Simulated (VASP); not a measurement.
Write the native input for VASP 6.6.1 that does the following.

| Item | Value |
| --- | --- |
| Task | single point |
| Functional | PBE |
| Potentials or basis | VASP PAW PBE potentials, release 64 (Ti_sv) |
| Cutoff | 520 eV |
| k mesh | 22 × 22 × 22 |
| Occupations | gaussian, width 0.15 eV |
| Spin | collinear spin |
| Starting moments | [0.4] μB |
| Fixed moment | 0.4 μB |
| Dipole correction | no |
| Further INCAR settings | ALGO = Fast; EDIFF = 1e-07; NBANDS = 16 |

The structure of Ti lies in POSCAR:

```
Ti
1.0
   -1.5773836419      1.5773836419      1.5773836419
    1.5773836419     -1.5773836419      1.5773836419
    1.5773836419      1.5773836419     -1.5773836419
Ti
1
Direct
    0.0000000000      0.0000000000      0.0000000000
```

This isn't the form of Ti at room conditions, which is hcp.

One way to write it, as run:

INCAR

```
SYSTEM = Ti
PREC     = Accurate       ! precision mode
ENCUT    = 520            ! plane-wave cutoff, eV
EDIFF    = 1E-7           ! SCF threshold, eV
ISMEAR   = 0              ! smearing method
SIGMA    = 0.15           ! smearing width, eV
LREAL    = .FALSE.        ! projectors in reciprocal space
LASPH    = .TRUE.         ! aspherical terms in the spheres
NELM     = 150            ! most SCF steps
ALGO     = Fast           ! electronic algorithm
ISIF     = 2              ! what is computed and relaxed
LWAVE    = .FALSE.        ! write WAVECAR
LCHARG   = .TRUE.         ! write CHGCAR
ISPIN    = 2              ! spin polarisation
MAGMOM   = 0.4            ! initial moments
LORBIT   = 11             ! projections on sites
NUPDOWN  = 0.4            ! fixed moment
LMAXMIX  = 4              ! l up to which the mixer works
GGA      = PE             ! functional
LELF     = .TRUE.         ! ELF
LVHAR    = .TRUE.       
NBANDS   = 16             ! bands
```

KPOINTS

```
Automatic mesh
0
G
  22 22 22
  0 0 0
```

Potentials or basis: VASP PAW PBE potentials, release 64 (Ti_sv).

Run with:

```sh
$ cat potpaw_PBE.64/Ti_sv/POTCAR > POTCAR
$ mpirun -np 1 vasp_std > vasp.out
```

Results of the run:

| Property | Result |
| --- | --- |
| Pressure | 11.9 GPa |
| Net moment | 0.40 μB per cell |
| Site moments | Ti +0.29 μB |
| Valence electrons inside the program's atomic spheres | Ti 10.39 |

Caveat: the cell stands under pressure; the total moment is fixed, so each spin has its own Fermi level and the state may be an excited one.

Run time: 97 s on 1 thread of Intel(R) Xeon(R) 6975P-C (Granite Rapids), with other jobs on the host, peak memory 0.22 GiB.
